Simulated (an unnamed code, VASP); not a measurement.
InAs in VASP and in the unnamed code

```
In As
1.0
     0.00000    2.87730    2.87730
     2.87730    0.00000    2.87730
     2.87730    2.87730    0.00000
In As
1 1
Direct
  0.50000 0.50000 0.50000
  0.00000 0.00000 0.00000
```

Alike in both runs: task single point; functional LDA; k mesh 6 × 6 × 6; occupations gaussian, width 0.1 eV; no spin polarisation.

```csv
,VASP,unnamed code
version,VASP 6.6.1,unnamed code
potentials or method,"VASP PAW LDA potentials, release 64 (In_d, As), cutoff 500 eV","scalar-relativistic, plane waves, PAW"
valence electrons in the cell,18,28
```

|  | VASP | unnamed code | unnamed code less VASP |
| --- | --- | --- | --- |
| gap on the k mesh at the Fermi level (eV) | none | none | - |
| pressure (GPa) | -5.0 | -5.1 | -0.09 |

LDA's correlation is that of Perdew and Zunger in VASP and of Perdew and Wang (1992) in the unnamed code. A gap of «none» marks a metal or a gap that the smearing closes. VASP's potentials hold 18 valence electrons a cell and the unnamed code's 28, so a difference there can come from the potentials and not from the codes.

How long it took:

- unnamed code: 2 s of wall time on 1 thread of an Arm Neoverse N1, started by `dft run input.yaml --threads 1 --pin off --max-ram 2048MiB --backend cpu --events-out ev --progress --plain --runs-dir out`.

Each run was timed once on a host shared with other jobs, which can slow it. A time includes anything else that the run computed. The unnamed code was a development build.
